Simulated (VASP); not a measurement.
Input of a VASP 6.6.1 run:

INCAR

```
PREC = Accurate
ENCUT = 400
EDIFF = 1E-6
ISMEAR = 0
SIGMA = 0.1
LREAL = False
LASPH = True
NELM = 120
ALGO = Normal
ISIF = 2
LWAVE = False
LCHARG = False
GGA = PS
NBANDS = 71
GGA_COMPAT = False
```

The input KPOINTS:

```
regular mesh
0
Gamma
  12 12 2
```

The input POSCAR:

```
PtW
1.0
    2.7704872841      0.0000000000      0.0000000000
    0.0000000000      2.7704872841      0.0000000000
   14.6209433071     14.6209433071     20.4290645093
Pt W
5 5
Direct
    0.3708362170      0.3708362170      0.0244749337
    0.3647646758      0.3647646758      0.1203692095
    0.3586931347      0.3586931347      0.2162634853
    0.3526215936      0.3526215936      0.3121577610
    0.3465500525      0.3465500525      0.4080520368
    0.3465500525      0.3465500525      0.5080520368
    0.3526215936      0.3526215936      0.6121577610
    0.3586931347      0.3586931347      0.7162634853
    0.3647646758      0.3647646758      0.8203692095
    0.3708362170      0.3708362170      0.9244749337
```

Potentials or basis: VASP PAW PBE potentials, release 64 (Pt, W_sv).

Run with:

```sh
$ cat potpaw_PBE.64/Pt/POTCAR potpaw_PBE.64/W_sv/POTCAR > POTCAR
$ mpirun -np 1 vasp_std > vasp.out
```

(1) Predict the largest force.

(2) What does it give for the pressure?

(3) Estimate the band gap on the k mesh.

## Answers

(1) 1.761 eV/Å.

(2) -4.2 GPa.

(3) zero (band 60 reaches 12.79 eV, above the bottom of band 61 at 10.47 eV).

Caveat: the PAW data sets were made with another functional, which shifts forces and pressure a little; spin-orbit coupling is left out, which moves the levels of the heavy elements.

The PBEsol single point behind this (10 atoms in its input) took 26 min (wall time) on one MPI rank of AMD EPYC 9R14 (Zen 4). The host was shared, so the time is rough.
